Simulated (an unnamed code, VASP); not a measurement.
## One calculation of CaSn2, two programs

The input INCAR:

```
  PREC = Accurate
  ENCUT = 600
  EDIFF = 1E-6
  ISMEAR = 0
  SIGMA = 0.1
  LREAL = F
  LASPH = T
  NELM = 80
  ALGO = Normal
  ISIF = 3
  LWAVE = F
  LCHARG = F
  GGA = PE
  IBRION = 2
  NSW = 90
  EDIFFG = -0.04
```

The input KPOINTS:

```
Automatic mesh
0
Gamma
  6 6 6
```

POSCAR

```
CaSn2
1.0
   -1.9857010014      1.9857010014      4.8711727692
    1.9857010014     -1.9857010014      4.8711727692
    1.9857010014      1.9857010014     -4.8711727692
Ca Sn
1 2
Direct
    0.0000000000      0.0000000000      0.0000000000
    0.6650000000      0.6650000000      0.0000000000
    0.3350000000      0.3350000000      0.0000000000
```

Input for the unnamed code:

```yaml
crystal:
  lattice:
    - [-1.9857010014, 1.9857010014, 4.8711727692]
    - [1.9857010014, -1.9857010014, 4.8711727692]
    - [1.9857010014, 1.9857010014, -4.8711727692]
  atoms:
    - { symbol: Ca, position: [0.0, 0.0, 0.0] }
    - { symbol: Sn, position: [0.665, 0.665, 0.0] }
    - { symbol: Sn, position: [0.335, 0.335, 0.0] }
basis:
  ecutwfc: 420
kpoints:
  mp_grid: { grid: [6, 6, 6] }
hamiltonian:
  xc: pbe
scf:
  occupations: { method: gaussian, width: 0.1 }
  lower_state_search: "off"
output:
  forces: true
  stress: true
  eigenvalues: true
relax:
  adjacent_minimum: "off"
  f_tol: 0.04
  max_steps: 70
  cell: { stress_tol: 0.4 }
```

Alike in both runs: task relaxation of cell and atoms; functional PBE; k mesh 6 × 6 × 6; occupations gaussian, width 0.1 eV; no spin polarisation.

|  | VASP | unnamed code |
| --- | --- | --- |
| version | VASP 6.6.1 | unnamed code |
| potentials or method | VASP PAW PBE potentials, release 64 (Ca_sv, Sn_d) | scalar-relativistic, plane waves, PAW |
| plane-wave cutoff (eV) | 600 | 420 |
| valence electrons in the cell | 38 | 38 |

The unnamed code gave:

```
gap on the k mesh at the Fermi level, each at its own relaxed structure (eV)  : none
relaxed volume (Å³/atom)                                                      : 29.03
relaxed length of the cell vector where the two differ most in proportion (Å) : 6.112
```

Task: What did VASP give for the same quantities?

Result: gap on the k mesh at the Fermi level, each at its own relaxed structure (eV): none; relaxed volume (Å³/atom): 29.14; relaxed length of the cell vector where the two differ most in proportion (Å): 6.120.

A gap of «none» marks a metal or a gap that the smearing closes.

The k mesh is coarse, so the values compare programs but aren't converged.

Run times:

- unnamed code: 20 s of wall time on 1 thread of an Arm Neoverse V2, started by `dft run input.yaml --threads 1 --pin off --max-ram 2560MiB --backend cpu --events-out ev --progress --plain --runs-dir out`.

Each time is that of a single run on a shared host, so it is rough. The unnamed code's time covers its whole relaxation, of 6 steps. The unnamed code was a development build.
